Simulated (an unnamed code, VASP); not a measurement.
## One calculation of AlP, two programs

```
Al P
1.0
     0.00000    2.73920    2.73920
     2.73920    0.00000    2.73920
     2.73920    2.73920    0.00000
Al P
1 1
Direct
  0.00000 0.00000 0.00000
  0.25000 0.25000 0.25000
```

Alike in both runs: task single point; functional r2SCAN; k mesh 8 × 8 × 8; occupations gaussian, width 0.02 eV; no spin polarisation.

|  | VASP | unnamed code |
| --- | --- | --- |
| version | VASP 6.6.1 | unnamed code |
| potentials or method | VASP PAW PBE potentials, release 64 (Al, P) | scalar-relativistic, plane waves, PAW |
| plane-wave cutoff (eV) | 550 | 500 |
| valence electrons in the cell | 8 | 8 |

|  | VASP | unnamed code | unnamed code less VASP |
| --- | --- | --- | --- |
| gap on the k mesh at the Fermi level (eV) | 1.93 | 1.93 | -0.003 |
| least direct gap on the mesh (eV) | 3.91 | 3.90 | -0.006 |
| pressure (GPa) | -0.3 | 0.0 | +0.29 |

VASP's potentials were made for PBE, not for r2SCAN.

Cost of the runs:

|  | VASP | unnamed code |
| --- | --- | --- |
| wall time | not given | 1.1 s |
| run on | 1 core | 4 threads |
| processor | Intel Xeon 8259CL | Intel Xeon Platinum 8488C (Sapphire Rapids) |
| launch command | `mpirun -np 1 vasp_std > vasp.out` | `dft run input.yaml --threads 4 --pin off --max-ram 10240MiB --backend cpu --events-out ev --progress --plain --runs-dir out` |

Each run was timed once on a shared host, so it is rough. A time includes anything else that the run computed. The unnamed code was a development build.
